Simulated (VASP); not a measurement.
Here is a VASP 6.6.1 calculation.

File INCAR:

```
PREC = Accurate ; ENCUT = 600
EDIFF = 1E-6 ; ISMEAR = 0
SIGMA = 0.1 ; LREAL = False
LASPH = True ; NELM = 120
ALGO = Normal ; ISIF = 2
LWAVE = False ; LCHARG = False
GGA = PE ; IVDW = 12
NBANDS = 16 ; GGA_COMPAT = False
```

File KPOINTS:

```
regular mesh
0
Gamma
  18 18 18
```

The input POSCAR:

```
TiN
1.0
    0.0000000000      2.1027307799      2.1027307799
    2.1027307799      0.0000000000      2.1027307799
    2.1027307799      2.1027307799      0.0000000000
Ti N
1 1
Direct
    0.0000000000      0.0000000000      0.0000000000
    0.5000000000      0.5000000000      0.5000000000
```

Potentials or basis: VASP PAW PBE potentials, release 64 (Ti_sv, N).

Launch:

```sh
$ cat potpaw_PBE.64/Ti_sv/POTCAR potpaw_PBE.64/N/POTCAR > POTCAR
$ mpirun -np 1 vasp_std > vasp.out
```

Predict the dispersion energy per atom.

-0.481 eV.

What does it give for the band gap on the k mesh?

Zero (an odd number of electrons rules out a gap without spin polarisation).

Caveat: an odd number of electrons without spin polarisation forces a metal; a magnetic or distorted state may lie lower.

Timing: the PBE+D3(BJ) single point behind this (2 atoms in its input) took 28 s of wall time on one MPI rank of Intel Xeon 8481C. The host was shared with other jobs.
